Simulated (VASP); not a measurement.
A run of VASP 6.6.1 is set up as follows.

The input INCAR:

```
SYSTEM = AlO2
PREC = Accurate
ENCUT = 520
EDIFF = 1E-6
ISMEAR = -1
SIGMA = 0.05
LREAL = .FALSE.
LASPH = .TRUE.
NELM = 120
ALGO = Normal
ISIF = 2
LWAVE = .FALSE.
LCHARG = .TRUE.
GGA = PE
LELF = .TRUE.
LVHAR = .TRUE.
NBANDS = 68
ISYM = 0
GGA_COMPAT = .FALSE.
```

The input KPOINTS:

```
Automatic mesh
0
Gamma
  1 1 1
  0.25 0.25 0.25
```

File POSCAR:

```
AlO2
1.0
    6.4996670000      0.1708480000     -0.1040210000
    0.1708480000      6.4981630000      0.0496030000
   -0.1040210000      0.0496030000      6.1066860000
Al O
7 14
Direct
    0.7354783934      0.2763237965      0.6463503623
    0.0397511227      0.1421751216      0.1901192626
    0.5271564627      0.7263003701      0.8324129757
    0.5010553370      0.9111521140      0.3634204213
    0.2161252641      0.0064683222      0.7007079974
    0.6578642371      0.4618654514      0.1459634217
    0.1264165791      0.4655531314      0.8905075760
    0.6317540499      0.4564929286      0.8613919676
    0.2508595525      0.7093290244      0.8307264880
    0.5993887479      0.1506760522      0.2292418560
    0.9194548673      0.0170369711      0.7709807791
    0.8917172413      0.9943938452     -0.0107735356
    0.9833484654      0.3804060655      0.6749039673
    0.9627049571      0.4191590410      0.1273312540
    0.5770740168      0.6802233417      0.5372640247
    0.5896384930      0.4626650974      0.4439897858
    0.2065045472     -0.0051397928      0.3875435479
    0.5087214262     -0.0022954645      0.6694003218
    0.2338618768      0.1993309566      0.9417196386
    0.7953934720      0.1035017206      0.3924473321
    0.5909523002      0.7420345511      0.1232086126
```

Potentials or basis: VASP PAW PBE potentials, release 64 (Al, O).

Command:

```bash
$ cat potpaw_PBE.64/Al/POTCAR potpaw_PBE.64/O/POTCAR > POTCAR
$ mpirun -np 1 vasp_std > vasp.out
```

(1) What does it give for the pressure?

(2) Estimate the band gap on the k mesh.

(3) Predict the largest force.

Answers

(1) -7.3 GPa.

(2) zero (an odd number of electrons rules out a gap without spin polarisation).

(3) 2.415 eV/Å.

Caveat: the k points lie up to 1.03 Å⁻¹ apart, too coarse for converged energies and pressures of a metal; the atoms stand as in a frame of molecular dynamics; an odd number of electrons without spin polarisation forces a metal; a magnetic or distorted state may lie lower.

Timing: the PBE single point behind this (21 atoms in its input) took 41 s of wall time on one MPI rank of Intel Xeon (Emerald Rapids). The host was shared with other jobs, which can slow a run.
